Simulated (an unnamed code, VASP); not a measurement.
# Two plane-wave programs on In2TeO2

```
In Te O
1.0
     3.25326    0.00000    0.00000
     0.00000    3.25326    0.00000
     0.00000    0.00000    9.74316
In Te O
2 1 2
Direct
  0.00000 0.00000 0.84662
  0.00000 0.00000 0.15338
  0.50000 0.50000 0.50000
  0.50000 0.50000 0.00000
  0.00000 0.00000 0.50000
```

Alike in both runs: functional PBE; k mesh 4 × 4 × 4; occupations gaussian, width 0.1 eV; no spin polarisation.

The unnamed code relaxed the structure, and its values are those at the end. VASP's run is a single point on that final structure, the one shown.

|  | VASP | unnamed code |
| --- | --- | --- |
| version | VASP 6.6.1 | unnamed code |
| potentials or method | VASP PAW PBE potentials, release 64 (In_d, Te, O) | scalar-relativistic, plane waves, PAW |
| plane-wave cutoff (eV) | 520 | 420 |
| valence electrons in the cell | 44 | 54 |

```tsv
	VASP	unnamed code	unnamed code less VASP
gap on the k mesh at the Fermi level (eV)	none	none	-
pressure (GPa)	-0.1	0.1	+0.22
rms of the force components (eV/Å)	0.004	0.000	-0.0037
```

A gap of «none» marks a metal or a gap that the smearing closes. The functional is the same, so the differences come from potentials, cutoffs and numerics. VASP's potentials hold 44 valence electrons a cell and the unnamed code's 54, so a difference there can come from the potentials and not from the codes.

The k mesh is coarse, so the values compare programs but aren't converged. Neither program's run includes spin-orbit coupling.

Cost of the runs:

|  | unnamed code | VASP |
| --- | --- | --- |
| wall time | 229 s | not given |
| run on | 1 thread | 1 core |
| processor | Intel Xeon at 2.5 GHz (Skylake/Cascade Lake) | virtual AMD Turin |
| launch command | `dft run input.yaml --threads 1 --pin off --max-ram 2560MiB --backend cpu --events-out ev --progress --plain --runs-dir out` | `mpirun -np 1 vasp_std > vasp.out` |

Each time is that of a single run on a shared host, so it is rough. The unnamed code's time covers its whole relaxation, of 25 steps. The unnamed code was a development build.
